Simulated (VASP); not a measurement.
# WS2 (P6_3/mmc) in VASP: relaxation of cell and atoms with PBE+D3(BJ)

Aim: the relaxation of cell and atoms of WS2 with PBE+D3(BJ).

All numbers are computed with VASP 6.6.1; they aren't measurements. Logs are shortened: lines on timing, memory, paths and dates and some standing lists are left out, and cuts for length are marked.

## (1) The cell of the first run

The structure is hexagonal, space group P6_3/mmc (No. 194). The conventional cell has a = 3.180 Å, b = 3.180 Å, c = 12.500 Å, α = 90.00°, β = 90.00°, γ = 120.00°. W (site symmetry -6m2) has 6 S at 2.41 Å and 6 W at 3.18 Å within 3.2 Å. S (site symmetry 3m) has 3 W at 2.41 Å and 7 S at 3.12 to 3.18 Å within 3.2 Å.

## (2) Relaxation of cell and atoms, PBE+D3(BJ)

INCAR reads:

```
PREC = Accurate
ENCUT = 600
EDIFF = 1E-7
ISMEAR = 0
SIGMA = 0.02
LREAL = False
LASPH = True
NELM = 100
ALGO = Normal
ISIF = 3
LWAVE = False
LCHARG = False
GGA = PE
IVDW = 12
IBRION = 2
NSW = 100
EDIFFG = -0.002
```

KPOINTS reads:

```
Automatic mesh
0
Gamma
  12 12 4
```

POSCAR reads:

```
WS2
1.0
    3.1800000000      0.0000000000      0.0000000000
   -1.5900000000      2.7539607840      0.0000000000
    0.0000000000      0.0000000000     12.5000000000
W S
2 4
Direct
    0.3333333333      0.6666666667      0.2500000000
    0.6666666667      0.3333333333      0.7500000000
    0.3333333333      0.6666666667      0.6250000000
    0.6666666667      0.3333333333      0.1250000000
    0.3333333333      0.6666666667      0.8750000000
    0.6666666667      0.3333333333      0.3750000000
```

Potentials or basis: VASP PAW PBE potentials, release 64 (W_sv, S).

Run with:

```console
> cat potpaw_PBE.64/W_sv/POTCAR potpaw_PBE.64/S/POTCAR > POTCAR
> mpirun -np 1 vasp_std > vasp.out
```

OUTCAR:

```text
PREC = Accurate
   ENCUT = 600
   EDIFF = 1E-7
   ISMEAR = 0
   LREAL = False
   LASPH = True
   NELM = 100
   ISIF = 3
   GGA = PE
   IVDW = 12
   IBRION = 2
   NSW = 100
   EDIFFG = -0.002
 IVDW          = 12

 ion  position               nearest neighbor table
   1  0.333  0.667  0.250-   4 2.41   6 2.41   4 2.41   6 2.41   4 2.41   6 2.41
   2  0.667  0.333  0.750-   3 2.41   5 2.41   3 2.41   5 2.41   3 2.41   5 2.41
   3  0.333  0.667  0.625-   2 2.41   2 2.41   2 2.41
   4  0.667  0.333  0.125-   1 2.41   1 2.41   1 2.41
   5  0.333  0.667  0.875-   2 2.41   2 2.41   2 2.41
   6  0.667  0.333  0.375-   1 2.41   1 2.41   1 2.41

  LATTYP: Found a hexagonal cell.
 ALAT       =     3.1800000000
 C/A-ratio  =     3.9308176101

  Lattice vectors:

 A1 = (   3.1800000000,   0.0000000000,   0.0000000000)
 A2 = (  -1.5900000000,   2.7539607840,   0.0000000000)
 A3 = (   0.0000000000,   0.0000000000,  12.5000000000)

Analysis of symmetry for initial positions (statically):
=====================================================================
 Subroutine PRICEL returns:
 Original cell was already a primitive cell.

 Routine SETGRP: Setting up the symmetry group for a
 hexagonal supercell.

 Subroutine GETGRP returns: Found 24 space group operations
 (whereof 12 operations were pure point group operations)
 out of a pool of 24 trial point group operations.

The static configuration has the point symmetry D_3d.
 The point group associated with its full space group is D_6h.

Analysis of symmetry for dynamics (positions and initial velocities):
=====================================================================
 Subroutine PRICEL returns:
 Original cell was already a primitive cell.

 Routine SETGRP: Setting up the symmetry group for a
 hexagonal supercell.

 Subroutine GETGRP returns: Found 24 space group operations
 (whereof 12 operations were pure point group operations)
 out of a pool of 24 trial point group operations.

The dynamic configuration has the point symmetry D_3d.
 The point group associated with its full space group is D_6h.

 Subroutine INISYM returns: Found 24 space group operations
 (whereof 12 operations are pure point group operations),
 and found     1 'primitive' translations

----------------------------------------------------------------------------------------

                                     Primitive cell

  volume of cell :     109.4699

  direct lattice vectors                    reciprocal lattice vectors
     3.180000000  0.000000000  0.000000000     0.314465409  0.181556688  0.000000000
    -1.590000000  2.753960784  0.000000000     0.000000000  0.363113377  0.000000000
     0.000000000  0.000000000 12.500000000     0.000000000  0.000000000  0.080000000

  length of vectors
     3.180000000  3.180000000 12.500000000     0.363113377  0.363113377  0.080000000

  position of ions in fractional coordinates (direct lattice)
     0.333333333  0.666666667  0.250000000
     0.666666667  0.333333333  0.750000000
     0.333333333  0.666666667  0.625000000
     0.666666667  0.333333333  0.125000000
     0.333333333  0.666666667  0.875000000
     0.666666667  0.333333333  0.375000000

  ion indices of the primitive-cell ions
   primitive index   ion index
                 1           1
                 2           2
                 3           3
                 4           4
                 5           5
                 6           6

----------------------------------------------------------------------------------------

 KPOINTS: Automatic mesh

Automatic generation of k-mesh.
 Grid dimensions read from file:
 generate k-points for:   12   12    4

 Generating k-lattice:

  Cartesian coordinates                     Fractional coordinates (reciprocal lattice)
     0.026205451  0.015129724  0.000000000     0.083333333  0.000000000  0.000000000
     0.000000000  0.030259448  0.000000000     0.000000000  0.083333333  0.000000000
     0.000000000  0.000000000  0.020000000     0.000000000  0.000000000  0.250000000

  Length of vectors
     0.030259448  0.030259448  0.020000000

  Shift w.r.t. Gamma in fractional coordinates (k-lattice)
     0.000000000  0.000000000  0.000000000

 Subroutine IBZKPT returns following result:
 ===========================================

 Found     57 irreducible k-points:

 Following reciprocal coordinates:
            Coordinates               Weight
  0.000000  0.000000  0.000000      1.000000
  0.083333  0.000000  0.000000      6.000000
  0.166667  0.000000  0.000000      6.000000
  0.250000  0.000000  0.000000      6.000000
  0.333333  0.000000  0.000000      6.000000
  0.416667  0.000000  0.000000      6.000000
[... 16 lines left out ...]
  0.250000  0.000000  0.250000     12.000000
  0.333333  0.000000  0.250000     12.000000
 [... further k-points ...]
   k-points           NKPTS =     57   k-points in BZ     NKDIM =     57   number of bands    NBANDS=     31
   number of dos      NEDOS =    301   number of ions     NIONS =      6
   total plane-waves  NPLWV =  78400
   dimension x,y,z NGX =    28 NGY =   28 NGZ =  100
   dimension x,y,z NGXF=    56 NGYF=   56 NGZF=  200
   ions per type =               2   4
   NGX,Y,Z   is equivalent  to a cutoff of  14.64, 14.64, 13.30 a.u.
   NGXF,Y,Z  is equivalent  to a cutoff of  29.28, 29.28, 26.60 a.u.
 SYSTEM =  unknown system
   PREC   = accura    normal or accurate (medium, high low for compatibility)
   ISTART =      0    job   : 0-new  1-cont  2-samecut
   ICHARG =      2    charge: 1-file 2-atom 10-const
   ISPIN  =      1    spin polarized calculation?
   LNONCOLLINEAR =      F non collinear calculations
   LSORBIT =      F    spin-orbit coupling
   LASPH  =      T    aspherical Exc in radial PAW
   ENCUT  =  600.0 eV  44.10 Ry    6.64 a.u.   6.35  6.35 24.97*2*pi/ulx,y,z
   NELM   =    100;   NELMIN=  2; NELMDL= -5     # of ELM steps
   EDIFF  = 0.1E-06   stopping-criterion for ELM
   LREAL  =      F    real-space projection
   EDIFFG = -.2E-02   stopping-criterion for IOM
   NSW    =    100    number of steps for IOM
   IBRION =      2    ionic relax: 0-MD 1-quasi-New 2-CG
   NFREE  =      1    steps in history (QN), initial steepest desc. (CG)
   ISIF   =      3    stress and relaxation
   ISYM   =      2    0-nonsym 1-usesym 2-fastsym
   POTIM  = 0.5000    time-step for ionic-motion
   TEBEG  =    0.0;   TEEND  =   0.0 temperature during run
   PSTRESS=    0.0 pullay stress
   NELECT =      52.0000    total number of electrons
   NUPDOWN=      -1.0000    fix difference up-down
   EMIN   =  10.00;   EMAX   =-10.00  energy-range for DOS
   EFERMI =   0.00;   METHOD = LEGACY
   ISMEAR =     0;   SIGMA  =   0.02  broadening in eV -4-tet -1-fermi 0-gaus
   EFERMI_NEDOS =   21; number of points for ismear=-14 and -15
   IALGO  =     38    algorithm
   IMIX   =      4    mixing-type and parameters
     AMIX     =   0.40;   BMIX     =  1.00
     AMIX_MAG =   1.60;   BMIX_MAG =  1.00
  volume/ion in A,a.u.               =      18.24       123.12
  Fermi-wavevector in a.u.,A,eV,Ry     =   1.277353  2.413847 22.199688  1.631631
  Thomas-Fermi vector in A             =   2.409958
   LORBIT       =      0    0 simple, 1 ext, 2 COOP (PROOUT), +10 PAW based schemes
   GGA     = PE    functional components
   LHFCALC =     F    Hartree Fock is set to
   AEXX    =    0.0000 exact exchange contribution
   IVDW    =    12    specifies the selected vdW correction
   LEPSILON=     F    determine dielectric tensor
   LRPA    =     F    only Hartree local field effects (RPA)
 conjugate gradient relaxation of ions
 non-spin polarized calculation
 Gauss-broadening in eV      SIGMA  =   0.02
  energy-cutoff  :      600.00
  volume of cell :      109.47
 maximum number of plane-waves:      3690
 NGX is ok and might be reduce to    28
   NGX = 13   NGY = 13   NGZ = 49

--------------------------------------- Ionic step        1  -------------------------------------------

 number of electron      51.9999998 magnetization

 Free energy of the ion-electron system (eV)
  ---------------------------------------------------
  ext. energy  EPLUGINS =         0.00000000
  ---------------------------------------------------
  free energy    TOTEN  =       -47.28281409 eV

  energy without entropy =      -47.28281409  energy(sigma->0) =      -47.28281409

------------------------ aborting loop because EDIFF is reached ----------------------------------------

 Edisp (eV)   -2.48643

 E8    (eV) :    -1.0443

  FORCE on cell =-STRESS in cart. coord.  units (eV):
  Direction    XX          YY          ZZ          XY          YZ          ZX
  --------------------------------------------------------------------------------------
  -------------------------------------------------------------------------------------
  Total      -1.44578    -1.44578    -0.23224     0.00000    -0.00000     0.00000
  in kB     -21.16006   -21.16006    -3.39905     0.00000    -0.00000     0.00000
  external pressure =      -15.24 kB  Pullay stress =        0.00 kB
[... 109 lines left out ...]
  FREE ENERGIE OF THE ION-ELECTRON SYSTEM (eV)
  ---------------------------------------------------
  free  energy   TOTEN  =       -49.7811084379 eV

  energy  without entropy=      -49.7811084379  energy(sigma->0) =      -49.78110844

[... ionic steps 4 to 12 ...]

--------------------------------------- Ionic step       13  -------------------------------------------

 number of electron      51.9999999 magnetization

------------------------ aborting loop because EDIFF is reached ----------------------------------------

 Edisp (eV)   -2.61012

 E8    (eV) :    -1.0969
[... 77 lines left out ...]
  energy  without entropy=      -49.8022145899  energy(sigma->0) =      -49.80221459

--------------------------------------- Ionic step       15  -------------------------------------------

 number of electron      51.9999999 magnetization

 Free energy of the ion-electron system (eV)
  ---------------------------------------------------
  ext. energy  EPLUGINS =         0.00000000
  ---------------------------------------------------
  free energy    TOTEN  =       -47.19163721 eV

  energy without entropy =      -47.19163721  energy(sigma->0) =      -47.19163721

 E-fermi :   7.8218     XC(G=0): -11.0780

 val. band max:        7.7297387519   @ k =   0.0000   0.0000   0.0000
 cond. band min:       8.6364199987   @ k =   0.1667   0.1667   0.0000
 fundamental gap:      0.9066812468
 Fermi energy:         7.8217859456

 k-point     1 :       0.0000    0.0000    0.0000
  band No.  band energies     occupation
      1     -66.9201      2.00000
      2     -66.9201      2.00000
      3     -31.1774      2.00000
      4     -31.1774      2.00000
      5     -30.9994      2.00000
      6     -30.9994      2.00000
[... 805 lines left out ...]
     30       9.9755      0.00000
     31      10.6642      0.00000

 [... further k-points ...]

------------------------ aborting loop because EDIFF is reached ----------------------------------------

 Edisp (eV)   -2.61058

 E8    (eV) :    -1.0971

  FORCE on cell =-STRESS in cart. coord.  units (eV):
  Direction    XX          YY          ZZ          XY          YZ          ZX
  --------------------------------------------------------------------------------------
  -------------------------------------------------------------------------------------
  Total       0.00200     0.00200     0.00063     0.00000    -0.00000     0.00000
  in kB       0.03070     0.03070     0.00961     0.00000    -0.00000     0.00000
  external pressure =        0.02 kB  Pullay stress =        0.00 kB
[... 21 lines left out ...]
  FREE ENERGIE OF THE ION-ELECTRON SYSTEM (eV)
  ---------------------------------------------------
  free  energy   TOTEN  =       -49.8022176743 eV

  energy  without entropy=      -49.8022176743  energy(sigma->0) =      -49.80221767

 reached required accuracy - stopping structural energy minimisation
```

Run time: 18 min. Hardware: 1 thread of Intel Xeon 6975P-C (Granite Rapids), shared host; peak memory 0.43 GiB.

Results:

```yaml
Free_energy: -49.8022 eV
Relaxed_volume: 17.43 Å³/atom
Relaxed_cell: a = 3.154 Å, b = 3.154 Å, c = 12.141 Å, α = 90.00°, β = 90.00°, γ = 120.00°
Space_group_after_relaxing_to_0.1_Å: P6_3/mmc (No. 194)
Energy_gained_by_relaxing: 5.5 meV/atom
Ionic_steps: 15
Pressure_after_relaxing: 0.0 GPa
Band_gap_on_the_k_mesh: 0.91 eV (least direct gap 1.83 eV)
Dispersion_energy_per_atom: -0.435 eV
```

Step by step:
| step | energy change (eV) | largest force (eV/Å) | pressure (GPa) | volume (Å³) |
| --- | --- | --- | --- | --- |
| 1 | 0.0000 | 0.1376 | -1.52 | 109.47 |
| 2 | -0.0074 | 0.3285 | 1.82 | 106.74 |
| 3 | -0.0119 | 0.2549 | 0.51 | 107.76 |
| 4 | -0.0147 | 0.0702 | -0.67 | 107.54 |
| 5 | -0.0164 | 0.0521 | -0.23 | 107.62 |
| 6 | -0.0201 | 0.0483 | -0.20 | 107.23 |
| 7 | -0.0288 | 0.0381 | -0.08 | 106.02 |
| 8 | -0.0308 | 0.0147 | 0.36 | 103.62 |
| 9 | -0.0329 | 0.0324 | 0.16 | 104.69 |
| 10 | -0.0329 | 0.0307 | 0.18 | 104.57 |
| 11 | -0.0303 | 0.1522 | -1.07 | 104.93 |
| 12 | -0.0330 | 0.0024 | -0.01 | 104.62 |
| 13 | -0.0330 | 0.0018 | -0.01 | 104.62 |
| 14 | -0.0330 | 0.0016 | 0.02 | 104.59 |
| 15 | -0.0330 | 0.0000 | 0.00 | 104.61 |

Final structure:
```
CELL_PARAMETERS angstrom
3.15419 0.00000 0.00000
-1.57709 2.73161 0.00000
0.00000 0.00000 12.14090
ATOMIC_POSITIONS crystal
W 0.33333 0.66667 0.25000
W 0.66667 0.33333 0.75000
S 0.33333 0.66667 0.62029
S 0.66667 0.33333 0.12029
S 0.33333 0.66667 0.87971
S 0.66667 0.33333 0.37971
```

Levels at points of the mesh, in eV from the valence-band top:
| k point | band 22 | band 23 | band 24 | band 25 | band 26 | band 27 | band 28 | band 29 | band 30 | band 31 |
| --- | --- | --- | --- | --- | --- | --- | --- | --- | --- | --- |
| (0.00, 0.00, 0.00) | -2.20 | -2.20 | -1.42 | -1.28 | 0.00 | 2.26 | 2.26 | 2.28 | 2.28 | 2.28 |
| (0.50, 0.00, 0.00) | -2.80 | -2.03 | -1.78 | -1.78 | -1.56 | 2.29 | 2.34 | 2.55 | 2.88 | 3.07 |
| (0.00, 0.00, 0.50) | -2.24 | -2.24 | -2.24 | -0.31 | -0.31 | 2.25 | 2.25 | 2.25 | 2.25 | 2.42 |
| (0.50, 0.00, 0.50) | -2.96 | -1.90 | -1.90 | -1.65 | -1.65 | 2.31 | 2.31 | 2.74 | 2.74 | 3.40 |

Caveat: spin-orbit coupling is left out, which moves the levels of the heavy elements. As with any semilocal functional, this PBE gap is likely too small.
